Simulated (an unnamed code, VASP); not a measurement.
**One calculation of Nb, two programs**

```
CELL_PARAMETERS angstrom
-1.62347 1.62347 1.62347
1.62347 -1.62347 1.62347
1.62347 1.62347 -1.62347
ATOMIC_POSITIONS crystal
Nb 0.00000 0.00000 0.00000
```

Alike in both runs: task relaxation of cell and atoms; functional LDA; k mesh 16 × 16 × 16; occupations fermi-dirac, width 0.15 eV; no spin polarisation.

|  | VASP | unnamed code |
| --- | --- | --- |
| version | VASP 6.6.1 | unnamed code |
| potentials or method | VASP PAW LDA potentials, release 64 (Nb_sv), cutoff 600 eV | scalar-relativistic, plane waves, PAW |
| valence electrons in the cell | 13 | 13 |

The unnamed code gave:

| Quantity | Value |
| --- | --- |
| gap on the k mesh at the Fermi level, each at its own relaxed structure (eV) | none |
| relaxed volume (Å³/atom) | 17.16 |
| relaxed cell length with the largest relative difference (Å) | 2.814 |

Task: Estimate VASP's values.

Result: gap on the k mesh at the Fermi level, each at its own relaxed structure (eV): none; relaxed volume (Å³/atom): 17.15; relaxed cell length with the largest relative difference (Å): 2.814.

LDA's correlation is that of Perdew and Zunger in VASP and of Perdew and Wang (1992) in the unnamed code. A gap of «none» marks a metal or a gap that the smearing closes.

Cost of the runs:

|  | VASP | unnamed code |
| --- | --- | --- |
| wall time | not given | 2.3 s |
| run on | 1 core | 4 threads |
| processor | Intel Xeon 8259CL | Arm Neoverse V1 |
| launch command | `mpirun -np 1 vasp_std > vasp.out` | `dft run input.yaml --threads 4 --pin off --max-ram 10240MiB --backend cpu --events-out ev --progress --plain --runs-dir out` |

Each time is that of a single run on a shared host, so it is rough. The unnamed code's time covers its whole relaxation, of 4 steps. The unnamed code was a development build.
